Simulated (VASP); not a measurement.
Runs of VASP 6.6.1 on BAs. The structure is that of space group F-43m (No. 216), or close to it. The cells are those of the table. 

```csv
task,potentials or basis,cell,cutoff (eV),gap on the mesh (eV),pressure (GPa)
single point,"VASP PAW LDA potentials, release 64 (B, As_d)","a = 3.227 Å, angles 60.0°, 2 atoms",560,1.00,20.4
single point,"VASP PAW LDA potentials, release 64 (B, As)","a = 3.217 Å, angles 60.0°, 2 atoms",500,0.99,23.6
single point,"VASP PAW LDA potentials, release 64 (B, As)","a = 3.311 Å, angles 60.0°, 2 atoms",500,1.07,(c)
single point,"VASP PAW LDA potentials, release 64 (B, As)","a = 3.286 Å, angles 60.0°, 2 atoms",500,1.05,10.2
single point,"VASP PAW LDA potentials, release 64 (B, As_d)","a = 3.247 Å, angles 60.0°, 2 atoms",560,(d),(b)
single point,"VASP PAW LDA potentials, release 64 (B, As)","a = 3.318 Å, angles 60.0°, 2 atoms",500,1.07,5.1
relaxation of cell and atoms,"VASP PAW LDA potentials, release 64 (B, As)","relaxed to 25 GPa from a = 3.346 Å, angles 60.0°, 2 atoms",500,0.98,25.0
single point,"VASP PAW LDA potentials, release 64 (B, As)","a = 3.268 Å, angles 60.0°, 2 atoms",500,(a),13.3
```

Alike in all rows: level LDA; no spin polarisation; k mesh 10 × 10 × 10; smearing gaussian 0.01 eV.

Question: Estimate the missing entries.

Answer: (a) 1.03; (b) 16.4; (c) 6.1; (d) 1.02.

Caveats: the cell stands under pressure (at least some runs); the cell is relaxed towards a set pressure, so the run minimises the enthalpy, not the energy (at least some runs).

A k mesh can miss the band edges, and the runs leave out spin-orbit coupling on As.

The runs don't all hold the same shells in valence.

Wall times with 2 atoms in the input: LDA single point (7 runs), 4.2 to 20 s each; LDA cell relaxation, 20 s. They ran on one MPI rank of various AMD EPYC and Intel Xeon processors. Launch command: `mpirun -np 1 vasp_std > vasp.out`. The times give a sense of scale, and aren't a controlled comparison. The hosts were shared with other jobs.
